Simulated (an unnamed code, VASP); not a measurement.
Given: the input of a run of the unnamed code on Yb3InC.

input.yaml

```yaml
crystal:
  lattice:
    - [5.063247, 0.0, 0.0]
    - [0.0, 5.063247, 0.0]
    - [0.0, 0.0, 5.063247]
  atoms:
    - { symbol: Yb, position: [0.0, 0.5, 0.5], spin: 1.0 }
    - { symbol: Yb, position: [0.5, 0.5, 0.0], spin: 1.0 }
    - { symbol: Yb, position: [0.5, 0.0, 0.5], spin: 1.0 }
    - { symbol: In, position: [0.0, 0.0, 0.0] }
    - { symbol: C, position: [0.5, 0.5, 0.5] }
hamiltonian:
  xc: pbe
  pseudopotentials: { kind: paw }
magnetization:
  spin_polarized: true
kpoints:
  mp_grid: { grid: [5, 5, 5] }
scf:
  occupations: { method: fermi_dirac, width: 0.05 }
output:
  forces: true
  stress: true
  eigenvalues: true
```

Potentials or basis: unnamed-code PAW.

Run with:

```sh
$ dft run input.yaml --threads 2 --pin off --max-ram 5120MiB --backend cpu --events-out ev --progress --plain --runs-dir out
```

Set up the same calculation for VASP 6.6.1. Potentials there: VASP PAW PBE potentials, release 64 (Yb, In_d, C).

As run (the cutoff follows the program's own potentials):

INCAR

```
ALGO = All
EDIFF = 1E-6
ENCUT = 800
GGA = PE
GGA_COMPAT = False
ISEARCH = 1
ISIF = 2
ISMEAR = -1
ISPIN = 2
KPAR = 4
LASPH = True
LCHARG = False
LMAXMIX = 6
LORBIT = 11
LREAL = False
LWAVE = False
MAGMOM = 1 1 1 0 0
NBANDS = 56
NELM = 300
PREC = Accurate
SIGMA = 0.05
```

KPOINTS

```
k-points
0
Gamma
  5 5 5
```

The input POSCAR:

```
Yb3InC
1.0
    5.0632470000      0.0000000000      0.0000000000
    0.0000000000      5.0632470000      0.0000000000
    0.0000000000      0.0000000000      5.0632470000
Yb In C
3 1 1
Direct
    0.0000000000      0.5000000000      0.5000000000
    0.5000000000      0.5000000000      0.0000000000
    0.5000000000      0.0000000000      0.5000000000
    0.0000000000      0.0000000000      0.0000000000
    0.5000000000      0.5000000000      0.5000000000
```

Potentials or basis: VASP PAW PBE potentials, release 64 (Yb, In_d, C).

Command:

```console
$ cat potpaw_PBE.64/Yb/POTCAR potpaw_PBE.64/In_d/POTCAR potpaw_PBE.64/C/POTCAR > POTCAR
$ mpirun -np 4 vasp_std > vasp.out
```

Both were run:

|  | VASP | unnamed code | unnamed code less VASP |
| --- | --- | --- | --- |
| gap on the k mesh at the Fermi level (eV) | none | none | - |
| pressure (GPa) | -3.7 | -3.7 | -0.02 |
| net moment per atom (μB) | 0.00 | 0.00 | -0.001 |

A gap of «none» marks a metal or a gap that the smearing closes.

Neither program's run includes spin-orbit coupling.

Cost of the runs:

|  | unnamed code | VASP |
| --- | --- | --- |
| wall time | 12 s | not given |
| run on | 2 threads | 4 cores (one MPI rank each) |
| processor | Arm Neoverse V2 | Intel Xeon Platinum 8488C (Sapphire Rapids) |
| launch command | `dft run input.yaml --threads 2 --pin off --max-ram 5120MiB --backend cpu --events-out ev --progress --plain --runs-dir out` | `mpirun -np 4 vasp_std > vasp.out` |

Each time is that of a single run on a shared host, so it is rough. A run may also have computed things that aren't shown. The unnamed code was a development build. These times show the scale of the cost.
